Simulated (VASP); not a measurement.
Set up this calculation in VASP 6.6.1, as the native input.

| Quantity | Value |
| --- | --- |
| Task | relaxation of cell and atoms |
| Functional | PBE |
| Potentials or basis | VASP PAW PBE potentials, release 64 (Rh_pv) |
| Cutoff | 600 eV |
| k mesh | 18 × 18 × 6 |
| Occupations | gaussian, width 0.1 eV |
| Spin | no spin polarisation |
| Target pressure | 30 GPa |
| Dipole correction | no |
| Further INCAR settings | ALGO = Fast; EDIFF = 1e-07; IBRION = 2; EDIFFG = -0.008; NSW = 70; ISIF = 3 |

The structure of Rh lies in POSCAR:

```
Rh
1.0
    2.6262668661      0.0000000000      0.0000000000
   -1.3131334330      2.2744138232      0.0000000000
    0.0000000000      0.0000000000      8.5684427918
Rh
4
Direct
    0.0000000000      0.0000000000      0.0000000000
    0.3333333333      0.6666666667      0.2500000000
    0.0000000000      0.0000000000      0.5000000000
    0.6666666667      0.3333333333      0.7500000000
```

This isn't the form of Rh at room conditions, which is fcc.

The input as run:

INCAR

```
SYSTEM = Rh
PREC = Accurate ; ENCUT = 600
EDIFF = 1E-7 ; ISMEAR = 0
SIGMA = 0.1 ; LREAL = .False.
LASPH = .True. ; NELM = 100
ALGO = Fast ; ISIF = 3
LWAVE = .False. ; LCHARG = .False.
GGA = PE ; IBRION = 2
NSW = 70 ; EDIFFG = -0.008
PSTRESS = 300.0
```

KPOINTS

```
regular mesh
0
Gamma
  18 18 6
  0 0 0
```

Potentials or basis: VASP PAW PBE potentials, release 64 (Rh_pv).

The run is started by

```sh
$ cat potpaw_PBE.64/Rh_pv/POTCAR > POTCAR
$ mpirun -np 1 vasp_std > vasp.out
```

It gave:

* Relaxed volume: 12.83 Å³/atom
* Relaxed cell: a = 2.628 Å, b = 2.628 Å, c = 8.576 Å, α = 90.00°, β = 90.00°, γ = 120.00°
* Space group after relaxing (to 0.1 Å): P6_3/mmc (No. 194)
* Energy change on relaxing (the run minimises the enthalpy): -5.9 meV/atom
* Ionic steps: 3
* Pressure after relaxing: 30.0 GPa
* Band gap on the k mesh: zero (bands 30 and 31 overlap by 2.24 eV)

Caveat: the cell is relaxed towards a set pressure, so the run minimises the enthalpy, not the energy; the highest band is partly filled, so the run has too few bands.

Wall time 15 min on 1 thread of Intel Xeon 8259CL (shared host), peak memory 0.38 GiB.
